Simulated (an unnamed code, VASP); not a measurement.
Two plane-wave programs on MgZr2N

```xyz
4
Lattice="3.2031 0.0000 0.0000 -1.6015 2.7740 0.0000 0.0000 0.0000 8.1268" Properties=species:S:1:pos:R:3 pbc="T T T"
Mg    0.0000    1.8493    0.0000
Zr    1.6015    0.9247    2.6388
Zr    1.6015    0.9247    5.4881
N     0.0000    0.0000    4.0634
```

Change from the starting cell: species swapped into the Co2SbAs type (P-6m2, No. 187).

Alike in both runs: task relaxation of cell and atoms; functional PBE; k mesh 18 × 18 × 6; occupations gaussian, width 0.1 eV; no spin polarisation.

|  | VASP | unnamed code |
| --- | --- | --- |
| version | VASP 6.6.1 | unnamed code |
| potentials or method | VASP PAW PBE potentials, release 64 (Mg, Zr_sv, N) | scalar-relativistic, plane waves, PAW |
| plane-wave cutoff (eV) | 600 | 420 |
| valence electrons in the cell | 31 | 39 |

The unnamed code gave:

| Property | Result |
| --- | --- |
| gap on the k mesh at the Fermi level, each at its own relaxed structure (eV) | none |
| relaxed volume (Å³/atom) | 18.05 |
| relaxed length of the cell vector where the two differ most in proportion (Å) | 8.159 |

**Question.** Which values does VASP return?

**Answer.** gap on the k mesh at the Fermi level, each at its own relaxed structure (eV): none; relaxed volume (Å³/atom): 18.04; relaxed length of the cell vector where the two differ most in proportion (Å): 8.154.

A gap of «none» marks a metal or a gap that the smearing closes. VASP's potentials hold 31 valence electrons a cell and the unnamed code's 39, so a difference there can come from the potentials and not from the codes.

How long it took:

|  | VASP | unnamed code |
| --- | --- | --- |
| wall time | not given | 104 s |
| run on | 1 core | 1 thread |
| processor | AMD EPYC 7R13 | Arm Neoverse V1 |
| launch command | `mpirun -np 1 vasp_std > vasp.out` | `dft run input.yaml --threads 1 --pin off --max-ram 2560MiB --backend cpu --events-out ev --progress --plain --runs-dir out` |

Each run was timed once on a host shared with other jobs, which can slow it. The unnamed code's time covers its whole relaxation, of 4 steps. The unnamed code was a development build.
